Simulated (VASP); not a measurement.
# Si16B (a cell with a defect) in VASP: relaxation of the atoms with PBE

Aim: the relaxation of the atoms of Si16B (a cell with a defect) with PBE.

Everything below comes from runs of VASP 6.6.1. Logs are shortened: lines on timing, memory, paths and dates and some standing lists are left out, and cuts for length are marked.

**1. The cell of the first run**

The cell holds a defect, 17 atoms: a = 7.679 Å, b = 7.679 Å, c = 7.679 Å, α = 60.00°, β = 60.00°, γ = 60.00°.

**2. Relaxation of the atoms, PBE, collinear spin**

Contents of INCAR:

```
SYSTEM = Si16B
PREC = Accurate
ENCUT = 520
EDIFF = 1E-7
ISMEAR = -1
SIGMA = 0.05
LREAL = Auto
LASPH = .True.
NELM = 150
ALGO = Normal
ISIF = 2
LWAVE = .False.
LCHARG = .False.
ISPIN = 2
MAGMOM = 0 0 0 0 0 0 0 0 0 0 0 0 0 0 0 0 1
LORBIT = 11
GGA = PE
IBRION = 2
NSW = 45
EDIFFG = -0.08
KPAR = 2
```

Contents of KPOINTS:

```
Automatic mesh
0
Gamma
  2 2 2
  0 0 0
```

Contents of POSCAR:

```
Si16B
1.0
    0.0000000000      5.4300000000      5.4300000000
    5.4300000000      0.0000000000      5.4300000000
    5.4300000000      5.4300000000      0.0000000000
Si B
16 1
Direct
    0.0000000000      0.0000000000      0.0000000000
    0.1250000000      0.1250000000      0.1250000000
    0.0000000000      0.0000000000      0.5000000000
    0.1250000000      0.1250000000      0.6250000000
    0.0000000000      0.5000000000      0.0000000000
    0.1250000000      0.6250000000      0.1250000000
    0.0000000000      0.5000000000      0.5000000000
    0.1250000000      0.6250000000      0.6250000000
    0.5000000000      0.0000000000      0.0000000000
    0.6250000000      0.1250000000      0.1250000000
    0.5000000000      0.0000000000      0.5000000000
    0.6250000000      0.1250000000      0.6250000000
    0.5000000000      0.5000000000      0.0000000000
    0.6250000000      0.6250000000      0.1250000000
    0.5000000000      0.5000000000      0.5000000000
    0.6250000000      0.6250000000      0.6250000000
    0.2473589000      0.7487179000      0.2521400000
```

Potentials or basis: VASP PAW PBE potentials, release 64 (Si, B).

Started as:

```
$ cat potpaw_PBE.64/Si/POTCAR potpaw_PBE.64/B/POTCAR > POTCAR
$ mpirun -np 4 vasp_std > vasp.out
```

OUTCAR:

```text
SYSTEM = Si16B
   PREC = Accurate
   ENCUT = 520
   EDIFF = 1E-7
   ISMEAR = -1
   LREAL = Auto
   LASPH = .True.
   NELM = 150
   ISIF = 2
   ISPIN = 2
   LORBIT = 11
   GGA = PE
   IBRION = 2
   NSW = 45
   EDIFFG = -0.08

 ion  position               nearest neighbor table
   1  0.000  0.000  0.000-   2 2.35   4 2.35   6 2.35  10 2.35
   2  0.125  0.125  0.125-   1 2.35   3 2.35   5 2.35   9 2.35  17 2.36
   3  0.000  0.000  0.500-   2 2.35   4 2.35   8 2.35  12 2.35
   4  0.125  0.125  0.625-   1 2.35   3 2.35   7 2.35  11 2.35
   5  0.000  0.500  0.000-   2 2.35   6 2.35   8 2.35  14 2.35
   6  0.125  0.625  0.125-  17 2.34   5 2.35   7 2.35  13 2.35   1 2.35
   7  0.000  0.500  0.500-   4 2.35   6 2.35   8 2.35  16 2.35
   8  0.125  0.625  0.625-  17 2.34   5 2.35   7 2.35  15 2.35   3 2.35
   9  0.500  0.000  0.000-   2 2.35  10 2.35  12 2.35  14 2.35
  10  0.625  0.125  0.125-   1 2.35   9 2.35  11 2.35  13 2.35
  11  0.500  0.000  0.500-   4 2.35  10 2.35  12 2.35  16 2.35
  12  0.625  0.125  0.625-   3 2.35   9 2.35  11 2.35  15 2.35
  13  0.500  0.500  0.000-   6 2.35  10 2.35  14 2.35  16 2.35
  14  0.625  0.625  0.125-   5 2.35   9 2.35  13 2.35  15 2.35  17 2.37
  15  0.500  0.500  0.500-   8 2.35  12 2.35  14 2.35  16 2.35
  16  0.625  0.625  0.625-   7 2.35  11 2.35  13 2.35  15 2.35
  17  0.247  0.749  0.252-   8 2.34   6 2.34   2 2.36  14 2.37

  LATTYP: Found a face centered cubic cell.
 ALAT       =    10.8600000000

  Lattice vectors:

 A1 = (   0.0000000000,   5.4300000000,   5.4300000000)
 A2 = (   5.4300000000,   0.0000000000,   5.4300000000)
 A3 = (   5.4300000000,   5.4300000000,   0.0000000000)

Analysis of symmetry for initial positions (statically):
=====================================================================
 Subroutine PRICEL returns:
 Original cell was already a primitive cell.

 Routine SETGRP: Setting up the symmetry group for a
 face centered cubic supercell.

 Subroutine GETGRP returns: Found  1 space group operations
 (whereof  1 operations were pure point group operations)
 out of a pool of 48 trial point group operations.

The static configuration has the point symmetry C_1 .

Analysis of symmetry for dynamics (positions and initial velocities):
=====================================================================
 Subroutine PRICEL returns:
 Original cell was already a primitive cell.

 Routine SETGRP: Setting up the symmetry group for a
 face centered cubic supercell.

 Subroutine GETGRP returns: Found  1 space group operations
 (whereof  1 operations were pure point group operations)
 out of a pool of 48 trial point group operations.

The dynamic configuration has the point symmetry C_1 .

Analysis of structural, dynamic, and magnetic symmetry:
=====================================================================
 Subroutine PRICEL returns:
 Original cell was already a primitive cell.

 Routine SETGRP: Setting up the symmetry group for a
 face centered cubic supercell.

 Subroutine GETGRP returns: Found  1 space group operations
 (whereof  1 operations were pure point group operations)
 out of a pool of 48 trial point group operations.

The overall configuration has the point symmetry C_1 .

 Subroutine INISYM returns: Found  1 space group operations
 (whereof  1 operations are pure point group operations),
 and found     1 'primitive' translations

----------------------------------------------------------------------------------------

                                     Primitive cell

  volume of cell :     320.2060

  direct lattice vectors                    reciprocal lattice vectors
     0.000000000  5.430000000  5.430000000    -0.092081031  0.092081031  0.092081031
     5.430000000  0.000000000  5.430000000     0.092081031 -0.092081031  0.092081031
     5.430000000  5.430000000  0.000000000     0.092081031  0.092081031 -0.092081031

  length of vectors
     7.679179644  7.679179644  7.679179644     0.159489025  0.159489025  0.159489025

  position of ions in fractional coordinates (direct lattice)
     0.000000000  0.000000000  0.000000000
     0.125000000  0.125000000  0.125000000
     0.000000000  0.000000000  0.500000000
     0.125000000  0.125000000  0.625000000
     0.000000000  0.500000000  0.000000000
     0.125000000  0.625000000  0.125000000
[... 9 lines left out ...]
     0.625000000  0.625000000  0.625000000
     0.247358900  0.748717900  0.252140000

  ion indices of the primitive-cell ions
   primitive index   ion index
                 1           1
                 2           2
                 3           3
[... 42 lines left out ...]
            Coordinates               Weight
  0.000000  0.000000  0.000000      1.000000
  0.500000  0.000000  0.000000      1.000000
  0.000000  0.500000  0.000000      1.000000
  0.000000  0.000000  0.500000      1.000000
  0.500000  0.500000  0.500000      1.000000
  0.500000  0.500000  0.000000      1.000000
  0.000000  0.500000  0.500000      1.000000
  0.500000  0.000000  0.500000      1.000000
   k-points           NKPTS =      8   k-points in BZ     NKDIM =      8   number of bands    NBANDS=     44
   number of dos      NEDOS =    301   number of ions     NIONS =     17
   total plane-waves  NPLWV = 216000
   dimension x,y,z NGX =    60 NGY =   60 NGZ =   60
   dimension x,y,z NGXF=   120 NGYF=  120 NGZF=  120
   ions per type =              16   1
   NGX,Y,Z   is equivalent  to a cutoff of  12.99, 12.99, 12.99 a.u.
   NGXF,Y,Z  is equivalent  to a cutoff of  25.98, 25.98, 25.98 a.u.
 SYSTEM =  Si16B
   PREC   = accura    normal or accurate (medium, high low for compatibility)
   ISTART =      0    job   : 0-new  1-cont  2-samecut
   ICHARG =      2    charge: 1-file 2-atom 10-const
   ISPIN  =      2    spin polarized calculation?
   LNONCOLLINEAR =      F non collinear calculations
   LSORBIT =      F    spin-orbit coupling
   LASPH  =      T    aspherical Exc in radial PAW
   ENCUT  =  520.0 eV  38.22 Ry    6.18 a.u.  14.28 14.28 14.28*2*pi/ulx,y,z
   NELM   =    150;   NELMIN=  2; NELMDL= -5     # of ELM steps
   EDIFF  = 0.1E-06   stopping-criterion for ELM
   LREAL  =      T    real-space projection
   EDIFFG = -.8E-01   stopping-criterion for IOM
   NSW    =     45    number of steps for IOM
   IBRION =      2    ionic relax: 0-MD 1-quasi-New 2-CG
   NFREE  =      1    steps in history (QN), initial steepest desc. (CG)
   ISIF   =      2    stress and relaxation
   ISYM   =      2    0-nonsym 1-usesym 2-fastsym
   POTIM  = 0.5000    time-step for ionic-motion
   TEBEG  =    0.0;   TEEND  =   0.0 temperature during run
   PSTRESS=    0.0 pullay stress
   NELECT =      67.0000    total number of electrons
   NUPDOWN=      -1.0000    fix difference up-down
   EMIN   =  10.00;   EMAX   =-10.00  energy-range for DOS
   EFERMI =   0.00;   METHOD = LEGACY
   ISMEAR =    -1;   SIGMA  =   0.05  broadening in eV -4-tet -1-fermi 0-gaus
   EFERMI_NEDOS =   21; number of points for ismear=-14 and -15
   IALGO  =     38    algorithm
   IMIX   =      4    mixing-type and parameters
     AMIX     =   0.40;   BMIX     =  1.00
     AMIX_MAG =   1.60;   BMIX_MAG =  1.00
  volume/ion in A,a.u.               =      18.84       127.11
  Fermi-wavevector in a.u.,A,eV,Ry     =   0.971904  1.836632 12.852022  0.944597
  Thomas-Fermi vector in A             =   2.102159
   LORBIT       =     11    0 simple, 1 ext, 2 COOP (PROOUT), +10 PAW based schemes
   GGA     = PE    functional components
   LHFCALC =     F    Hartree Fock is set to
   AEXX    =    0.0000 exact exchange contribution
   IVDW    =     0    specifies the selected vdW correction
   LEPSILON=     F    determine dielectric tensor
   LRPA    =     F    only Hartree local field effects (RPA)
 conjugate gradient relaxation of ions
 spin polarized calculation
  energy-cutoff  :      520.00
  volume of cell :      320.21
 maximum number of plane-waves:      8646
 NGX is ok and might be reduce to    60

--------------------------------------- Ionic step        1  -------------------------------------------

 number of electron      67.0000004 magnetization      -0.0000759

 number of electron      67.0000004 magnetization       0.0000220

 Free energy of the ion-electron system (eV)
  ---------------------------------------------------
  ext. energy  EPLUGINS =         0.00000000
  ---------------------------------------------------
  free energy    TOTEN  =       -88.55077835 eV

  energy without entropy =      -88.51405262  energy(sigma->0) =      -88.53241549

------------------------ aborting loop because EDIFF is reached ----------------------------------------

  FORCE on cell =-STRESS in cart. coord.  units (eV):
  Direction    XX          YY          ZZ          XY          YZ          ZX
  --------------------------------------------------------------------------------------
  -------------------------------------------------------------------------------------
  Total        5.6588213      5.6589696      5.6608173     -0.0029941      0.0019428     -0.0026786
  in kB       28.3143812     28.3151233     28.3243687     -0.0149812      0.0097209     -0.0134025
  external PRESSURE =      28.3179577 kB  Pullay stress =       0.0000000 kB
[... 199 lines left out ...]
 number of electron      67.0000001 magnetization       0.0000002

 number of electron      67.0000001 magnetization      -0.0000000

 Free energy of the ion-electron system (eV)
  ---------------------------------------------------
  ext. energy  EPLUGINS =         0.00000000
  ---------------------------------------------------
  free energy    TOTEN  =       -88.62309200 eV

  energy without entropy =      -88.60766231  energy(sigma->0) =      -88.61537715

 E-fermi :   6.3563     XC(G=0):  -9.5686

 val. band max:        6.2074678020   @ k =   0.5000   0.0000   0.0000
 cond. band min:       6.4931453580   @ k =   0.0000   0.0000   0.0000
 fundamental gap:      0.2856775561
 Fermi energy:         6.3562808271

 spin component 1

 k-point     1 :       0.0000    0.0000    0.0000
  band No.  band energies     occupation
      1      -6.2788      1.00000
      2      -3.8568      1.00000
      3      -3.8248      1.00000
      4      -3.8167      1.00000
      5      -3.8112      1.00000
      6      -2.4497      1.00000
[... 365 lines left out ...]
     43       9.6493      0.00000
     44      10.0410      0.00000
 Fermi energy:         6.3562808271

 spin component 2

 k-point     1 :       0.0000    0.0000    0.0000
  band No.  band energies     occupation
      1      -6.2788      1.00000
      2      -3.8568      1.00000
      3      -3.8248      1.00000
      4      -3.8167      1.00000
      5      -3.8112      1.00000
      6      -2.4497      1.00000
[... 409 lines left out ...]
  FREE ENERGIE OF THE ION-ELECTRON SYSTEM (eV)
  ---------------------------------------------------
  free  energy   TOTEN  =       -88.6230919958 eV

  energy  without entropy=      -88.6076623061  energy(sigma->0) =      -88.61537715

 reached required accuracy - stopping structural energy minimisation

 total charge

# of ion       s       p       d       tot
------------------------------------------
    1        0.756   0.933   0.000   1.689
    2        0.738   0.945   0.000   1.683
    3        0.756   0.933   0.000   1.689
    4        0.743   0.955   0.000   1.697
    5        0.782   0.890   0.000   1.671
    6        0.738   0.946   0.000   1.684
[... 9 lines left out ...]
   16        0.742   0.955   0.000   1.697
   17        0.825   0.761   0.000   1.586
--------------------------------------------------
tot         12.806  15.810   0.000  28.616

 magnetization (x)

# of ion       s       p       d       tot
------------------------------------------
    1        0.000  -0.000   0.000   0.000
    2       -0.000  -0.000   0.000  -0.000
    3       -0.000   0.000   0.000  -0.000
    4       -0.000  -0.000   0.000  -0.000
    5        0.000   0.000   0.000   0.000
    6       -0.000  -0.000   0.000  -0.000
[... 9 lines left out ...]
   16        0.000   0.000   0.000   0.000
   17       -0.000  -0.000   0.000  -0.000
--------------------------------------------------
tot          0.000   0.000   0.000   0.000
```

Run time: 4.3 min. Hardware: 4 MPI ranks of AMD EPYC 9R45 (Zen 5), shared host; peak memory 0.45 GiB.

What came out:

- Free energy: -88.6231 eV
- Energy gained by relaxing: 4.3 meV/atom
- Ionic steps: 5
- Pressure after relaxing: 3.1 GPa
- Largest force after relaxing: 0.023 eV/Å
- Net moment: 0.00 μB per cell
- Valence electrons inside the program's atomic spheres: Si 1.69, 1.68, 1.70, 1.67 (each value once); B 1.59

Forces in eV/Å, atoms in the order of the input:
```
Si  -0.001 -0.021  0.001
Si   0.002 -0.002  0.004
Si   0.021  0.001  0.000
Si  -0.012  0.012  0.016
Si   0.003 -0.001 -0.013
Si  -0.007 -0.007 -0.005
Si   0.000  0.000 -0.020
Si   0.007  0.008 -0.005
Si   0.000  0.000  0.019
Si   0.012  0.013 -0.010
Si   0.000  0.000  0.000
Si  -0.014 -0.012 -0.010
Si  -0.020 -0.001  0.001
Si  -0.001  0.001  0.002
Si   0.001  0.020  0.001
Si   0.011 -0.011  0.016
B    0.000 -0.001  0.002
```

The path:
```
step  energy change (eV)  largest force (eV/Å)  pressure (GPa)
   1              0.0000                0.5752            2.83
   2             -0.0528                0.2509            2.98
   3             -0.0684                0.1235            3.16
   4             -0.0686                0.1266            3.14
   5             -0.0723                0.0233            3.12
```

Final structure:
```yaml
crystal:
  lattice:
    - [0.00000, 5.43000, 5.43000]
    - [5.43000, 0.00000, 5.43000]
    - [5.43000, 5.43000, 0.00000]
  atoms:
    - { symbol: Si, position: [0.99783, 0.00224, 0.99793] }
    - { symbol: Si, position: [0.12800, 0.11652, 0.12773] }
    - { symbol: Si, position: [0.99784, 0.00226, 0.50198] }
    - { symbol: Si, position: [0.12388, 0.12529, 0.62542] }
    - { symbol: Si, position: [0.99978, 0.49988, 0.00018] }
    - { symbol: Si, position: [0.12788, 0.62780, 0.12757] }
    - { symbol: Si, position: [0.99788, 0.49791, 0.50209] }
    - { symbol: Si, position: [0.12786, 0.62778, 0.61679] }
    - { symbol: Si, position: [0.50218, 0.00206, 0.99788] }
    - { symbol: Si, position: [0.62534, 0.12539, 0.12377] }
    - { symbol: Si, position: [0.50011, 0.00005, 0.49991] }
    - { symbol: Si, position: [0.62533, 0.12538, 0.62551] }
    - { symbol: Si, position: [0.50230, 0.49785, 0.99791] }
    - { symbol: Si, position: [0.61646, 0.62797, 0.12778] }
    - { symbol: Si, position: [0.50232, 0.49785, 0.50192] }
    - { symbol: Si, position: [0.62526, 0.62386, 0.62545] }
    - { symbol: B, position: [0.24711, 0.74863, 0.25232] }
```

Caveat: the k points lie up to 0.50 Å⁻¹ apart.
